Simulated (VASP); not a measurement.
Wanted: the native input for a VASP 6.6.1 run.

- Task: single point
- Functional: r2SCAN
- Potentials or basis: VASP PAW PBE potentials, release 64 (Ge_d, K_sv)
- Cutoff: 550 eV
- k mesh: 3 × 3 × 3
- Occupations: methfessel-paxton, width 0.05 eV
- Spin: no spin polarisation
- Dipole correction: no
- Further INCAR settings: ALGO = Normal; EDIFF = 1e-06; NBANDS = 28

Crystal: K3Ge.

```
CELL_PARAMETERS angstrom
4.43537 0.00000 0.00000
0.00000 4.43537 0.00000
0.00000 0.00000 4.43537
ATOMIC_POSITIONS crystal
Ge 0.00000 0.00000 0.00000
K 0.00000 0.50000 0.50000
K 0.50000 0.00000 0.50000
K 0.50000 0.50000 0.00000
```

These files were run (other wordings do the same):

POSCAR

```
K3Ge
1.0
    4.4353682648      0.0000000000      0.0000000000
    0.0000000000      4.4353682648      0.0000000000
    0.0000000000      0.0000000000      4.4353682648
Ge K
1 3
Direct
    0.0000000000      0.0000000000      0.0000000000
    0.0000000000      0.5000000000      0.5000000000
    0.5000000000      0.0000000000      0.5000000000
    0.5000000000      0.5000000000      0.0000000000
```

INCAR.step1

```
SYSTEM = K3Ge
ALGO = Normal ; EDIFF = 1E-5
ENCUT = 550 ; GGA = PE
GGA_COMPAT = .False. ; ISMEAR = 1
LASPH = .True. ; LCHARG = .False.
LREAL = .False. ; LWAVE = .True.
NBANDS = 28 ; NELM = 120
PREC = Accurate ; SIGMA = 0.05
```

INCAR.step2

```
SYSTEM = K3Ge
ALGO = Normal ; EDIFF = 1E-6
ENCUT = 550 ; GGA_COMPAT = .False.
ISIF = 2 ; ISMEAR = 1
ISTART = 1 ; LASPH = .True.
LCHARG = .False. ; LMIXTAU = .True.
LREAL = .False. ; LWAVE = .False.
METAGGA = R2SCAN ; NBANDS = 28
NELM = 120 ; PREC = Accurate
SIGMA = 0.05
```

KPOINTS

```
k-points
0
Gamma
  3 3 3
  0 0 0
```

Potentials or basis: VASP PAW PBE potentials, release 64 (Ge_d, K_sv).

Command:

```sh
$ cat potpaw_PBE.64/Ge_d/POTCAR potpaw_PBE.64/K_sv/POTCAR > POTCAR
$ cp INCAR.step1 INCAR
$ mpirun -np 1 vasp_std > vasp.out
$ cp INCAR.step2 INCAR
$ mpirun -np 1 vasp_std > vasp.out
```

Results of the run:

```json
{
  "Pressure": "20.2 GPa",
  "Band gap on the k mesh": "zero (an odd number of electrons rules out a gap without spin polarisation)"
}
```

Caveat: the k points lie up to 0.47 Å⁻¹ apart, too coarse for converged energies and pressures of a metal; the PAW data sets were made with another functional, which shifts forces and pressure a little.

Wall time 62 s on 1 thread of Intel Xeon 8481C (shared host), peak memory 0.22 GiB.
